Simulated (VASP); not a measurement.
# SnSeO in VASP: notebook, part 2 of 2

VASP 6.6.1. The steps go on from the part before.

**3. Single point, r2SCAN**

Contents of POSCAR:

```
SnSeO
1.0
    3.5168856236      0.0000000000      0.0000000000
   -1.7584428118      3.0457122923      0.0000000000
    0.0000000000      0.0000000000     29.2993396888
Sn O Se
1 1 1
Direct
    0.0000000000      0.0000000000      0.3157927728
    0.3333333333      0.6666666667      0.3461964995
    0.6666666667      0.3333333333      0.2595332019
```

Contents of INCAR.step1:

```
PREC = Accurate
ENCUT = 520
ISMEAR = -1
SIGMA = 0.02
LREAL = F
LASPH = T
NELM = 60
LDIPOL = T
IDIPOL = 3
DIPOL = 0.5 0.5 0.307
NBANDS = 20
GGA = PE
ALGO = Normal
EDIFF = 1E-4
LWAVE = T
LCHARG = F
```

Contents of INCAR.step2:

```
PREC = Accurate
ENCUT = 520
EDIFF = 1E-6
ISMEAR = -1
SIGMA = 0.02
LREAL = F
LASPH = T
NELM = 60
ALGO = Normal
ISIF = 2
LWAVE = F
LCHARG = F
LDIPOL = T
IDIPOL = 3
DIPOL = 0.5 0.5 0.307
METAGGA = R2SCAN
LMIXTAU = T
NBANDS = 20
ISTART = 1
```

Contents of KPOINTS:

```
Automatic mesh
0
Gamma
  12 12 1
```

Potentials or basis: VASP PAW PBE potentials, release 64 (Sn_d, O, Se).

Command:

```bash
> cat potpaw_PBE.64/Sn_d/POTCAR potpaw_PBE.64/O/POTCAR potpaw_PBE.64/Se/POTCAR > POTCAR
> cp INCAR.step1 INCAR
> mpirun -np 1 vasp_std > vasp.out
> cp INCAR.step2 INCAR
> mpirun -np 1 vasp_std > vasp.out
```

OUTCAR:

```text
PREC = Accurate
   ENCUT = 520
   EDIFF = 1E-6
   ISMEAR = -1
   LREAL = F
   LASPH = T
   NELM = 60
   ISIF = 2
   METAGGA = R2SCAN
   ISTART = 1

 ion  position               nearest neighbor table
   1  0.000  0.000  0.316-   2 2.22   2 2.22   2 2.22   3 2.62   3 2.62   3 2.62
   2  0.333  0.667  0.346-   1 2.22   1 2.22   1 2.22
   3  0.667  0.333  0.260-   1 2.62   1 2.62   1 2.62

  LATTYP: Found a hexagonal cell.
 ALAT       =     3.5168856236
 C/A-ratio  =     8.3310470753

  Lattice vectors:

 A1 = (   3.5168856236,   0.0000000000,   0.0000000000)
 A2 = (  -1.7584428118,   3.0457122923,   0.0000000000)
 A3 = (   0.0000000000,   0.0000000000,  29.2993396888)

Analysis of symmetry for initial positions (statically):
=====================================================================
 Subroutine PRICEL returns:
 Original cell was already a primitive cell.

 Routine SETGRP: Setting up the symmetry group for a
 hexagonal supercell.

 Subroutine GETGRP returns: Found  6 space group operations
 (whereof  6 operations were pure point group operations)
[... 163 lines left out ...]

 val. band max:       -3.5483112398   @ k =   0.0000   0.0000   0.0000
 cond. band min:      -3.4223186815   @ k =   0.0000   0.0000   0.0000
 fundamental gap:      0.1259925583
 Fermi energy:        -3.4777896541

 k-point     1 :       0.0000    0.0000    0.0000
  band No.  band energies     occupation
      1     -26.3300      2.00000
      2     -26.2692      2.00000
      3     -26.2691      2.00000
      4     -26.1749      2.00000
      5     -26.1749      2.00000
      6     -23.4437      2.00000
[... 426 lines left out ...]
     19       6.2487      0.00000
     20       6.6664      0.00000

------------------------ aborting loop because EDIFF is reached ----------------------------------------

 vacuum level on the upper side and lower side of the slab       (xc-potential included)         0.079        -0.074

  FORCE on cell =-STRESS in cart. coord.  units (eV):
  Direction    XX          YY          ZZ          XY          YZ          ZX
  --------------------------------------------------------------------------------------
  -------------------------------------------------------------------------------------
  Total        0.1556240      0.1556240      0.0414249      0.0000000      0.0000000      0.0000000
  in kB        0.7944786      0.7944786      0.2114790      0.0000000      0.0000000      0.0000000
  external PRESSURE =       0.6001454 kB  Pullay stress =       0.0000000 kB

 VOLUME and BASIS-vectors are now :
 -----------------------------------------------------------------------------
  energy-cutoff  :      520.00
  volume of cell :      313.84
      direct lattice vectors                 reciprocal lattice vectors
     3.516885624  0.000000000  0.000000000     0.284342486  0.164165211  0.000000000
    -1.758442812  3.045712292  0.000000000     0.000000000  0.328330421  0.000000000
     0.000000000  0.000000000 29.299339689     0.000000000  0.000000000  0.034130462

 POSITION                                       TOTAL-FORCE (eV/Angst)
 -----------------------------------------------------------------------------------
      0.00000      0.00000      9.25252         0.000000      0.000000     -0.055517
     -0.00000      2.03047     10.14333        -0.000000      0.000000      0.066890
      1.75844      1.01524      7.60415        -0.000000     -0.000000     -0.011374
 -----------------------------------------------------------------------------------
    total drift:                                0.000001     -0.000001     -0.005372

  FREE ENERGIE OF THE ION-ELECTRON SYSTEM (eV)
  ---------------------------------------------------
  free  energy   TOTEN  =       -47.1492373455 eV

  energy  without entropy=      -47.1490990122  energy(sigma->0) =      -47.14916818

 vacuum level on the upper side and lower side of the slab         2.065         1.910
```

OSZICAR.step1:

```text
N       E                     dE             d eps       ncg     rms          rms(c)
DAV:   1     0.205051132388E+03    0.20505E+03   -0.10976E+04   888   0.102E+03
DAV:   2     0.143822981932E+02   -0.19067E+03   -0.18468E+03  1024   0.234E+02
DAV:   3    -0.152277341488E+02   -0.29610E+02   -0.29471E+02   984   0.106E+02
DAV:   4    -0.161297558938E+02   -0.90202E+00   -0.90032E+00  1060   0.227E+01
DAV:   5    -0.161441333229E+02   -0.14377E-01   -0.14376E-01  1036   0.313E+00    0.910E+00
DAV:   6    -0.144300304240E+02    0.17141E+01   -0.12243E+01  1144   0.424E+01    0.511E+00
DAV:   7    -0.142017582728E+02    0.22827E+00   -0.24185E+00   944   0.928E+00    0.260E+00
DAV:   8    -0.141866627780E+02    0.15095E-01   -0.36989E-01   880   0.391E+00    0.699E-01
DAV:   9    -0.141870010514E+02   -0.33827E-03   -0.21715E-02   996   0.108E+00    0.276E-01
DAV:  10    -0.141870430065E+02   -0.41955E-04   -0.29316E-03  1064   0.454E-01    0.112E-01
DAV:  11    -0.141870027213E+02    0.40285E-04   -0.70439E-04   984   0.157E-01
   1 F= -.14187003E+02 E0= -.14186766E+02  d E =-.474244E-03
```

Wall time 9.4 min (1 thread of Intel Xeon Platinum 8375C at 2.90GHz (Ice Lake), shared host); peak memory 0.54 GiB.

What came out:

- Free energy: -47.1492 eV
- Largest force: 0.067 eV/Å
- Band gap on the k mesh: 0.13 eV

Forces in eV/Å, atoms in the order of the input:
```
Sn   0.000  0.000 -0.056
O    0.000  0.000  0.067
Se   0.000  0.000 -0.011
```

Levels at points of the mesh, in eV from the valence-band top:
```tsv
k point	band 11	band 12	band 13	band 14	band 15	band 16
(0.00, 0.00, 0.00)	-2.56	0.00	0.00	0.13	4.51	5.45
(0.50, 0.00, 0.00)	-3.30	-1.90	-0.99	1.07	4.59	6.10
```

Caveat: semilocal functionals underestimate gaps, and a narrow one can read as zero; the PAW data sets were made with another functional, which shifts forces and pressure a little; spin-orbit coupling is left out, which moves the levels of the heavy elements.

The gap in the log of VASP goes by the Fermi energy; the results here count the filled bands.